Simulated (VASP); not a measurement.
# FePt (P4/mmm) in VASP: a series of runs

The runs below take FePt through single point, with PBE.

Everything below comes from runs of VASP 6.6.1. Logs are shortened: lines on timing, memory, paths and dates and some standing lists are left out, and cuts for length are marked.

## 1. The cell of the first run

The structure is tetragonal, space group P4/mmm (No. 123). The conventional cell has a = 2.724 Å, b = 2.724 Å, c = 3.720 Å, α = 90.00°, β = 90.00°, γ = 90.00°. Pt (site symmetry 4/mmm) has 8 Fe at 2.68 Å and 4 Pt at 2.72 Å within 3.5 Å. Fe (site symmetry 4/mmm) has 8 Pt at 2.68 Å and 4 Fe at 2.72 Å within 3.5 Å.

## 2. Single point, PBE

Contents of INCAR:

```
SYSTEM = FePt
PREC = Accurate
ENCUT = 520
EDIFF = 1E-7
ISMEAR = -1
SIGMA = 0.05
LREAL = .False.
LASPH = .True.
NELM = 60
ALGO = Normal
ISIF = 2
LWAVE = .False.
LCHARG = .True.
GGA = PE
LELF = .True.
LVHAR = .True.
NBANDS = 16
```

Contents of KPOINTS:

```
regular mesh
0
Gamma
  10 10 7
  0 0 0
```

Contents of POSCAR:

```
FePt
1.0
    2.7235000000      0.0000000000      0.0000000000
    0.0000000000      2.7235000000      0.0000000000
    0.0000000000      0.0000000000      3.7200000000
Pt Fe
1 1
Direct
    0.5000000000      0.5000000000      0.5000000000
    0.0000000000      0.0000000000      0.0000000000
```

Potentials or basis: VASP PAW PBE potentials, release 64 (Pt, Fe).

The run is started by

```sh
> cat potpaw_PBE.64/Pt/POTCAR potpaw_PBE.64/Fe/POTCAR > POTCAR
> mpirun -np 1 vasp_std > vasp.out
```

OUTCAR:

```text
SYSTEM = FePt
   PREC = Accurate
   ENCUT = 520
   EDIFF = 1E-7
   ISMEAR = -1
   LREAL = .False.
   LASPH = .True.
   NELM = 60
   ISIF = 2
   GGA = PE

 ion  position               nearest neighbor table
   1  0.500  0.500  0.500-   2 2.68   2 2.68   2 2.68   2 2.68   2 2.68   2 2.68   2 2.68   2 2.68

   2  0.000  0.000  0.000-   1 2.68   1 2.68   1 2.68   1 2.68   1 2.68   1 2.68   1 2.68   1 2.68

  LATTYP: Found a simple tetragonal cell.
 ALAT       =     2.7235000000
 C/A-ratio  =     1.3658894804

  Lattice vectors:

 A1 = (   2.7235000000,   0.0000000000,   0.0000000000)
 A2 = (   0.0000000000,   2.7235000000,   0.0000000000)
 A3 = (   0.0000000000,   0.0000000000,   3.7200000000)

Analysis of symmetry for initial positions (statically):
=====================================================================
 Subroutine PRICEL returns:
 Original cell was already a primitive cell.

 Routine SETGRP: Setting up the symmetry group for a
 simple tetragonal supercell.

 Subroutine GETGRP returns: Found 16 space group operations
 (whereof 16 operations were pure point group operations)
 out of a pool of 16 trial point group operations.

The static configuration has the point symmetry D_4h.

Analysis of symmetry for dynamics (positions and initial velocities):
=====================================================================
 Subroutine PRICEL returns:
 Original cell was already a primitive cell.

 Routine SETGRP: Setting up the symmetry group for a
 simple tetragonal supercell.

 Subroutine GETGRP returns: Found 16 space group operations
 (whereof 16 operations were pure point group operations)
 out of a pool of 16 trial point group operations.

The dynamic configuration has the point symmetry D_4h.

 Subroutine INISYM returns: Found 16 space group operations
 (whereof 16 operations are pure point group operations),
 and found     1 'primitive' translations

----------------------------------------------------------------------------------------

                                     Primitive cell

  volume of cell :      27.5929

  direct lattice vectors                    reciprocal lattice vectors
     2.723500000  0.000000000  0.000000000     0.367174592  0.000000000  0.000000000
     0.000000000  2.723500000  0.000000000     0.000000000  0.367174592  0.000000000
     0.000000000  0.000000000  3.720000000     0.000000000  0.000000000  0.268817204

  length of vectors
     2.723500000  2.723500000  3.720000000     0.367174592  0.367174592  0.268817204

  position of ions in fractional coordinates (direct lattice)
     0.500000000  0.500000000  0.500000000
     0.000000000  0.000000000  0.000000000

  ion indices of the primitive-cell ions
   primitive index   ion index
                 1           1
                 2           2

----------------------------------------------------------------------------------------

 KPOINTS: regular mesh

Automatic generation of k-mesh.
 Grid dimensions read from file:
 generate k-points for:   10   10    7

 Generating k-lattice:

  Cartesian coordinates                     Fractional coordinates (reciprocal lattice)
     0.036717459  0.000000000  0.000000000     0.100000000  0.000000000  0.000000000
     0.000000000  0.036717459  0.000000000     0.000000000  0.100000000  0.000000000
     0.000000000  0.000000000  0.038402458     0.000000000  0.000000000  0.142857143

  Length of vectors
     0.036717459  0.036717459  0.038402458

  Shift w.r.t. Gamma in fractional coordinates (k-lattice)
     0.000000000  0.000000000  0.000000000

 Subroutine IBZKPT returns following result:
 ===========================================

 Found     84 irreducible k-points:

 Following reciprocal coordinates:
            Coordinates               Weight
  0.000000  0.000000  0.000000      1.000000
  0.100000  0.000000  0.000000      4.000000
  0.200000  0.000000  0.000000      4.000000
  0.300000  0.000000  0.000000      4.000000
  0.400000  0.000000  0.000000      4.000000
  0.500000  0.000000  0.000000      2.000000
[... 16 lines left out ...]
  0.100000  0.000000  0.142857      8.000000
  0.200000  0.000000  0.142857      8.000000
 [... further k-points ...]
   k-points           NKPTS =     84   k-points in BZ     NKDIM =     84   number of bands    NBANDS=     16
   number of dos      NEDOS =    301   number of ions     NIONS =      2
   total plane-waves  NPLWV =  11200
   dimension x,y,z NGX =    20 NGY =   20 NGZ =   28
   dimension x,y,z NGXF=    40 NGYF=   40 NGZF=   56
   ions per type =               1   1
   NGX,Y,Z   is equivalent  to a cutoff of  12.21, 12.21, 12.51 a.u.
   NGXF,Y,Z  is equivalent  to a cutoff of  24.42, 24.42, 25.03 a.u.
 SYSTEM =  FePt
   PREC   = accura    normal or accurate (medium, high low for compatibility)
   ISTART =      0    job   : 0-new  1-cont  2-samecut
   ICHARG =      2    charge: 1-file 2-atom 10-const
   ISPIN  =      1    spin polarized calculation?
   LNONCOLLINEAR =      F non collinear calculations
   LSORBIT =      F    spin-orbit coupling
   LASPH  =      T    aspherical Exc in radial PAW
   ENCUT  =  520.0 eV  38.22 Ry    6.18 a.u.   5.06  5.06  6.92*2*pi/ulx,y,z
   NELM   =     60;   NELMIN=  2; NELMDL= -5     # of ELM steps
   EDIFF  = 0.1E-06   stopping-criterion for ELM
   LREAL  =      F    real-space projection
   EDIFFG = 0.1E-05   stopping-criterion for IOM
   NSW    =      0    number of steps for IOM
   IBRION =     -1    ionic relax: 0-MD 1-quasi-New 2-CG
   NFREE  =      0    steps in history (QN), initial steepest desc. (CG)
   ISIF   =      2    stress and relaxation
   ISYM   =      2    0-nonsym 1-usesym 2-fastsym
   POTIM  = 0.5000    time-step for ionic-motion
   TEBEG  =    0.0;   TEEND  =   0.0 temperature during run
   PSTRESS=    0.0 pullay stress
   NELECT =      18.0000    total number of electrons
   NUPDOWN=      -1.0000    fix difference up-down
   EMIN   =  10.00;   EMAX   =-10.00  energy-range for DOS
   EFERMI =   0.00;   METHOD = LEGACY
   ISMEAR =    -1;   SIGMA  =   0.05  broadening in eV -4-tet -1-fermi 0-gaus
   EFERMI_NEDOS =   21; number of points for ismear=-14 and -15
   IALGO  =     38    algorithm
   IMIX   =      4    mixing-type and parameters
     AMIX     =   0.40;   BMIX     =  1.00
     AMIX_MAG =   1.60;   BMIX_MAG =  1.00
  volume/ion in A,a.u.               =      13.80        93.10
  Fermi-wavevector in a.u.,A,eV,Ry     =   1.419819  2.683070 27.427809  2.015887
  Thomas-Fermi vector in A             =   2.540800
   LORBIT       =      0    0 simple, 1 ext, 2 COOP (PROOUT), +10 PAW based schemes
   GGA     = PE    functional components
   LHFCALC =     F    Hartree Fock is set to
   AEXX    =    0.0000 exact exchange contribution
   IVDW    =     0    specifies the selected vdW correction
   LEPSILON=     F    determine dielectric tensor
   LRPA    =     F    only Hartree local field effects (RPA)
 non-spin polarized calculation
  energy-cutoff  :      520.00
  volume of cell :       27.59
 maximum number of plane-waves:       758
   NGX = 11   NGY = 11   NGZ = 13

 number of electron      17.9999999 magnetization

 Free energy of the ion-electron system (eV)
  ---------------------------------------------------
  ext. energy  EPLUGINS =         0.00000000
  ---------------------------------------------------
  free energy    TOTEN  =       -14.07753733 eV

  energy without entropy =      -14.04181926  energy(sigma->0) =      -14.05967830

 E-fermi :   8.5291     XC(G=0): -13.1014

 val. band max:        8.5289365123   @ k =   0.1000   0.1000   0.4286
 cond. band min:       8.5351952025   @ k =   0.5000   0.2000   0.0000
 fundamental gap:      0.0062586902
 Fermi energy:         8.5291482472

 k-point     1 :       0.0000    0.0000    0.0000
  band No.  band energies     occupation
      1      -0.8835      2.00000
      2       2.4027      2.00000
      3       2.5120      2.00000
      4       5.6796      2.00000
      5       5.6796      2.00000
      6       6.9077      2.00000
[... 8 lines left out ...]
     15      20.4930      0.00000
     16      25.7723      0.00000

 k-point     2 :       0.1000    0.0000    0.0000
  band No.  band energies     occupation
      1      -0.6218      2.00000
      2       2.5343      2.00000
      3       2.6977      2.00000
      4       5.4771      2.00000
      5       5.7527      2.00000
      6       6.9705      2.00000
[... 8 lines left out ...]
     15      20.9856      0.00000
     16      26.0181      0.00000

 k-point     3 :       0.2000    0.0000    0.0000
  band No.  band energies     occupation
      1       0.1002      2.00000
      2       2.8166      2.00000
      3       3.3099      2.00000
      4       4.9487      2.00000
      5       5.9616      2.00000
      6       6.6969      2.00000
[... 8 lines left out ...]
     15      22.3143      0.00000
     16      25.5468      0.00000

 k-point     4 :       0.3000    0.0000    0.0000
  band No.  band energies     occupation
      1       1.0907      2.00000
      2       3.2266      2.00000
      3       4.1518      2.00000
      4       4.3293      2.00000
      5       6.2199      2.00000
      6       6.2707      2.00000
[... 8 lines left out ...]
     15      23.7510      0.00000
     16      24.1919      0.00000
[... 324 lines left out ...]
 k-point    22 :       0.0000    0.0000    0.1429
  band No.  band energies     occupation
      1      -0.6420      2.00000
      2       2.4572      2.00000
      3       2.6230      2.00000
      4       5.7593      2.00000
      5       5.7593      2.00000
      6       6.8066      2.00000
[... 8 lines left out ...]
     15      21.0260      0.00000
     16      25.4013      0.00000

 k-point    23 :       0.1000    0.0000    0.1429
  band No.  band energies     occupation
      1      -0.3845      2.00000
      2       2.5936      2.00000
      3       2.8002      2.00000
      4       5.5126      2.00000
      5       5.8090      2.00000
      6       6.9027      2.00000
[... 8 lines left out ...]
     15      21.4844      0.00000
     16      25.4826      0.00000

 k-point    24 :       0.2000    0.0000    0.1429
  band No.  band energies     occupation
      1       0.3136      2.00000
      2       2.8703      2.00000
      3       3.4117      2.00000
      4       4.9248      2.00000
      5       5.9305      2.00000
      6       6.7430      2.00000
[... 8 lines left out ...]
     15      22.7287      0.00000
     16      24.3832      0.00000

 [... further k-points ...]

------------------------ aborting loop because EDIFF is reached ----------------------------------------

  FORCE on cell =-STRESS in cart. coord.  units (eV):
  Direction    XX          YY          ZZ          XY          YZ          ZX
  --------------------------------------------------------------------------------------
  -------------------------------------------------------------------------------------
  Total       -2.5045482     -2.5045482     -1.8729850      0.0000000      0.0000000     -0.0000000
  in kB     -145.4260706   -145.4260706   -108.7544866      0.0000000      0.0000000     -0.0000000
  external PRESSURE =    -133.2022093 kB  Pullay stress =       0.0000000 kB

 VOLUME and BASIS-vectors are now :
 -----------------------------------------------------------------------------
  energy-cutoff  :      520.00
  volume of cell :       27.59
      direct lattice vectors                 reciprocal lattice vectors
     2.723500000  0.000000000  0.000000000     0.367174592  0.000000000  0.000000000
     0.000000000  2.723500000  0.000000000     0.000000000  0.367174592  0.000000000
     0.000000000  0.000000000  3.720000000     0.000000000  0.000000000  0.268817204

 POSITION                                       TOTAL-FORCE (eV/Angst)
 -----------------------------------------------------------------------------------
      1.36175      1.36175      1.86000         0.000000      0.000000      0.000000
      0.00000      0.00000      0.00000         0.000000      0.000000      0.000000
 -----------------------------------------------------------------------------------
    total drift:                                0.000000      0.000000      0.000000

  FREE ENERGIE OF THE ION-ELECTRON SYSTEM (eV)
  ---------------------------------------------------
  free  energy   TOTEN  =       -14.0775373336 eV

  energy  without entropy=      -14.0418192646  energy(sigma->0) =      -14.05967830
```

Run time: 59 s. Hardware: 1 thread of Intel Xeon 8259CL, shared host; peak memory 0.17 GiB.

Results:

| Item | Value |
| --- | --- |
| Free energy | -14.0775 eV |
| Pressure | -13.3 GPa |
| Band gap on the k mesh | zero (bands 9 and 10 overlap by 1.28 eV) |

Levels at points of the mesh, in eV from the Fermi level:
```csv
k point,band 6,band 7,band 8,band 9,band 10,band 11,band 12,band 13
"(0.00, 0.00, 0.00)",-1.62,-1.29,-0.45,0.38,0.69,0.69,2.53,10.26
"(0.50, 0.00, 0.00)",-1.95,-1.78,-1.76,-0.73,-0.36,1.58,1.98,11.00
"(0.50, 0.50, 0.00)",0.43,0.44,0.61,0.77,0.77,1.83,1.83,7.93
```

Caveat: the cell stands under tension; spin-orbit coupling is left out, which moves the levels of the heavy elements; the run has no spin polarisation. Spin polarisation is off, so any magnetic state and its effect on volume and gap are missing.

## 3. Single point, PBE, collinear spin, ferromagnetic start

Contents of INCAR:

```
PREC = Accurate
ENCUT = 520
EDIFF = 1E-6
ISMEAR = -1
SIGMA = 0.05
LREAL = F
LASPH = T
NELM = 150
ALGO = Fast
ISIF = 2
LWAVE = F
LCHARG = F
ISPIN = 2
MAGMOM = 0 -1.84
LORBIT = 11
LMAXMIX = 4
GGA = PE
NBANDS = 20
```

Contents of KPOINTS:

```
Automatic mesh
0
Gamma
  10 10 7
```

POSCAR is that of step 2.

Potentials or basis: VASP PAW PBE potentials, release 64 (Pt, Fe).

The run is started by

```sh
> cat potpaw_PBE.64/Pt/POTCAR potpaw_PBE.64/Fe/POTCAR > POTCAR
> mpirun -np 1 vasp_std > vasp.out
```

OUTCAR:

```text
PREC = Accurate
   ENCUT = 520
   EDIFF = 1E-6
   ISMEAR = -1
   LREAL = F
   LASPH = T
   NELM = 150
   ISIF = 2
   ISPIN = 2
   LORBIT = 11
   GGA = PE

 ion  position               nearest neighbor table
   1  0.500  0.500  0.500-   2 2.68   2 2.68   2 2.68   2 2.68   2 2.68   2 2.68   2 2.68   2 2.68

   2  0.000  0.000  0.000-   1 2.68   1 2.68   1 2.68   1 2.68   1 2.68   1 2.68   1 2.68   1 2.68

  LATTYP: Found a simple tetragonal cell.
 ALAT       =     2.7235000000
 C/A-ratio  =     1.3658894804
[... 1322 lines left out ...]
  external PRESSURE =      29.1647971 kB  Pullay stress =       0.0000000 kB

 VOLUME and BASIS-vectors are now :
 -----------------------------------------------------------------------------
  energy-cutoff  :      520.00
  volume of cell :       27.59
      direct lattice vectors                 reciprocal lattice vectors
     2.723500000  0.000000000  0.000000000     0.367174592  0.000000000  0.000000000
     0.000000000  2.723500000  0.000000000     0.000000000  0.367174592  0.000000000
     0.000000000  0.000000000  3.720000000     0.000000000  0.000000000  0.268817204

 POSITION                                       TOTAL-FORCE (eV/Angst)
 -----------------------------------------------------------------------------------
      1.36175      1.36175      1.86000         0.000000      0.000000      0.000000
      0.00000      0.00000      0.00000         0.000000      0.000000      0.000000
 -----------------------------------------------------------------------------------
    total drift:                               -0.000000      0.000000      0.000000

  FREE ENERGIE OF THE ION-ELECTRON SYSTEM (eV)
  ---------------------------------------------------
  free  energy   TOTEN  =       -14.8066047833 eV

  energy  without entropy=      -14.7953070194  energy(sigma->0) =      -14.80095590

 total charge

# of ion       s       p       d       tot
------------------------------------------
    1        0.714   0.665   8.056   9.436
    2        0.409   0.452   6.125   6.986
--------------------------------------------------
tot          1.124   1.118  14.180  16.422

 magnetization (x)

# of ion       s       p       d       tot
------------------------------------------
    1        0.026   0.066  -0.428  -0.336
    2       -0.005   0.007  -2.918  -2.916
--------------------------------------------------
tot          0.021   0.073  -3.346  -3.252
```

OSZICAR:

```text
N       E                     dE             d eps       ncg     rms          rms(c)
DAV:   1     0.915488156758E+02    0.91549E+02   -0.82601E+03  7168   0.990E+02
DAV:   2    -0.122850176770E+02   -0.10383E+03   -0.92292E+02  6864   0.216E+02
DAV:   3    -0.160004101533E+02   -0.37154E+01   -0.35927E+01  7796   0.465E+01
DAV:   4    -0.160443692036E+02   -0.43959E-01   -0.43922E-01  7560   0.429E+00
DAV:   5    -0.160455151004E+02   -0.11459E-02   -0.11458E-02  7992   0.780E-01    0.165E+01
RMM:   6    -0.176371687401E+02   -0.15917E+01   -0.67733E+00  7826   0.278E+01    0.248E+01
RMM:   7    -0.148038478476E+02    0.28333E+01   -0.14551E+00  7527   0.113E+01    0.960E+00
RMM:   8    -0.148766279742E+02   -0.72780E-01   -0.14006E-01  7858   0.326E+00    0.508E+00
RMM:   9    -0.148228979826E+02    0.53730E-01   -0.68087E-02  7399   0.171E+00    0.264E+00
RMM:  10    -0.148075022416E+02    0.15396E-01   -0.84878E-03  7829   0.884E-01    0.889E-01
RMM:  11    -0.148055988865E+02    0.19034E-02   -0.75421E-03  8101   0.677E-01    0.530E-01
RMM:  12    -0.148064746119E+02   -0.87573E-03   -0.11749E-03  8235   0.362E-01    0.199E-01
RMM:  13    -0.148065948343E+02   -0.12022E-03   -0.37863E-04  8246   0.151E-01    0.774E-02
RMM:  14    -0.148066018427E+02   -0.70084E-05   -0.87672E-05  8984   0.607E-02    0.303E-02
RMM:  15    -0.148066051802E+02   -0.33375E-05   -0.14451E-05  9001   0.254E-02    0.128E-02
RMM:  16    -0.148066047833E+02    0.39685E-06   -0.20333E-06  6537   0.974E-03
   1 F= -.14806605E+02 E0= -.14800956E+02  d E =-.112978E-01  mag=    -3.2747
```

Wall time 2 min (1 thread of Intel Xeon 8259CL, shared host); peak memory 0.2 GiB.

What came out:

| Item | Value |
| --- | --- |
| Free energy | -14.8066 eV |
| Pressure | 2.9 GPa |
| Net moment | -3.27 μB per cell |
| Site moments | Pt -0.34; Fe -2.92 μB |
| Valence electrons inside the program's atomic spheres | Pt 9.44; Fe 6.99 |

Caveat: spin-orbit coupling is left out, which moves the levels of the heavy elements.
